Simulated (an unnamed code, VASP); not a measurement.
# ZnO: VASP beside the unnamed code

```
Zn O
1.0
     9.75000    0.00000    0.00000
     0.00000   10.41400    0.00000
     0.00000    0.00000   22.06736
Zn O
36 36
Cartesian
  1.6250 0.0000 2.5000
  0.0000 2.6035 3.4382
  0.0016 0.0171 5.3606
  1.6262 2.6367 6.2293
  1.6283 0.0315 8.2660
  0.0031 2.8259 8.7998
  1.6250 5.2070 2.5000
  0.0000 7.8105 3.4382
  -0.0003 5.2248 5.3600
  1.6248 7.8421 6.2304
  1.6235 5.2379 8.2661
  -0.0005 8.0375 8.8009
  4.8750 0.0000 2.5000
  3.2500 2.6035 3.4382
  3.2508 0.0173 5.3607
  4.8760 2.6350 6.2300
  4.8778 0.0310 8.2657
  3.2532 2.8288 8.8000
  4.8750 5.2070 2.5000
  3.2500 7.8105 3.4382
  3.2499 5.2244 5.3608
  4.8752 7.8436 6.2287
  4.8741 5.2390 8.2651
  3.2490 8.0344 8.7997
  8.1250 0.0000 2.5000
  6.5000 2.6035 3.4382
  6.5012 0.0178 5.3598
  8.1265 2.6359 6.2303
  8.1264 0.0311 8.2650
  6.5022 2.8306 8.8003
  8.1250 5.2070 2.5000
  6.5000 7.8105 3.4382
  6.4996 5.2237 5.3605
  8.1246 7.8428 6.2298
  8.1253 5.2381 8.2651
  6.4995 8.0337 8.8002
  1.6250 1.9630 2.5000
  0.0000 4.5665 3.4382
  0.0012 1.9922 5.3589
  1.6246 4.6140 6.2902
  1.6282 2.0114 8.1712
  -0.0010 4.6565 9.1276
  1.6250 7.1700 2.5000
  0.0000 9.7735 3.4382
  -0.0001 7.1996 5.3588
  1.6262 9.8201 6.2908
  1.6236 7.2182 8.1726
  0.0023 9.8683 9.1274
  4.8750 1.9630 2.5000
  3.2500 4.5665 3.4382
  3.2508 1.9922 5.3588
  4.8748 4.6129 6.2902
  4.8779 2.0115 8.1721
  3.2492 4.6593 9.1269
  4.8750 7.1700 2.5000
  3.2500 9.7735 3.4382
  3.2501 7.1994 5.3589
  4.8763 9.8211 6.2899
  4.8746 7.2188 8.1706
  3.2530 9.8650 9.1276
  8.1250 1.9630 2.5000
  6.5000 4.5665 3.4382
  6.5013 1.9928 5.3589
  8.1249 4.6136 6.2897
  8.1261 2.0115 8.1720
  6.4996 4.6611 9.1280
  8.1250 7.1700 2.5000
  6.5000 9.7735 3.4382
  6.5001 7.1989 5.3588
  8.1261 9.8206 6.2895
  8.1259 7.2186 8.1719
  6.5025 9.8644 9.1278
```

Alike in both runs: task single point; functional PBEsol; k mesh 1 × 1 × 1; occupations gaussian, width 0.03 eV; no spin polarisation.

```csv
,VASP,unnamed code
version,VASP 6.6.1,unnamed code
potentials or method,"VASP PAW PBE potentials, release 64 (Zn, O)","scalar-relativistic, plane waves, PAW"
plane-wave cutoff (eV),520,420
valence electrons in the cell,648,648
```

```tsv
	VASP	unnamed code	unnamed code less VASP
rms of the force components (eV/Å)	0.386	0.397	+0.0115
```

VASP's potentials were made for PBE, not for PBEsol.

Run times:

- unnamed code: 14 s of wall time on 8 threads of an AMD EPYC 7R43 (Zen 3), started by `dft run input.yaml --threads 8 --pin off --max-ram 15360MiB --backend cpu --events-out ev --progress --plain --runs-dir out`.

Each time is that of a single run on a shared host, so it is rough. A time includes anything else that the run computed. The unnamed code was a development build.
